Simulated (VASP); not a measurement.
Wanted: the native input for a VASP 6.6.1 run.

```
Task                   : single point
Functional             : PBE
Dispersion             : D3(BJ)
Potentials or basis    : VASP PAW PBE potentials, release 64 (Ga_d, P, Si, Ge_d)
Cutoff                 : 410 eV
k mesh                 : 9 × 9 × 1
Occupations            : gaussian, width 0.1 eV
Spin                   : no spin polarisation
Dipole correction      : yes
Further INCAR settings : ALGO = Normal; EDIFF = 1e-06; NBANDS = 26; NELMDL = -8
```

The structure of GaSiGeP lies in POSCAR:

```
GaSiGeP
1.0
    3.9009298307      0.0000000000      0.0000000000
   -1.9504649153      3.3783043318      0.0000000000
    0.0000000000      0.0000000000     18.4848148532
Ga P Si Ge
1 1 1 1
Direct
    0.3333333333      0.6666666667      0.2649096283
    0.6666666667      0.3333333333      0.2434430659
    0.0000000000      1.0000000000      0.4860646387
    0.3333333333      0.6666666667      0.4542542351
```

These files were run (other wordings do the same):

INCAR

```
PREC = Accurate
ENCUT = 410
EDIFF = 1E-6
ISMEAR = 0
SIGMA = 0.1
LREAL = F
LASPH = T
NELM = 120
ALGO = Normal
ISIF = 2
LWAVE = F
LCHARG = F
LDIPOL = T
IDIPOL = 3
DIPOL = 0.5 0.5 0.362
GGA = PE
IVDW = 12
NBANDS = 26
GGA_COMPAT = F
NELMDL = -8
```

KPOINTS

```
Automatic mesh
0
Gamma
  9 9 1
```

Potentials or basis: VASP PAW PBE potentials, release 64 (Ga_d, P, Si, Ge_d).

Launch:

```bash
$ cat potpaw_PBE.64/Ga_d/POTCAR potpaw_PBE.64/P/POTCAR potpaw_PBE.64/Si/POTCAR potpaw_PBE.64/Ge_d/POTCAR > POTCAR
$ mpirun -np 1 vasp_std > vasp.out
```

It gave:

```json
{"Largest force": "0.316 eV/Å", "Band gap on the k mesh": "0.37 eV", "Dispersion energy per atom": "-0.208 eV"}
```

Caveat: semilocal functionals underestimate gaps, and a narrow one can read as zero.

It took 86 s on 1 thread of Intel Xeon 8481C, on a shared host, peak memory 0.34 GiB.
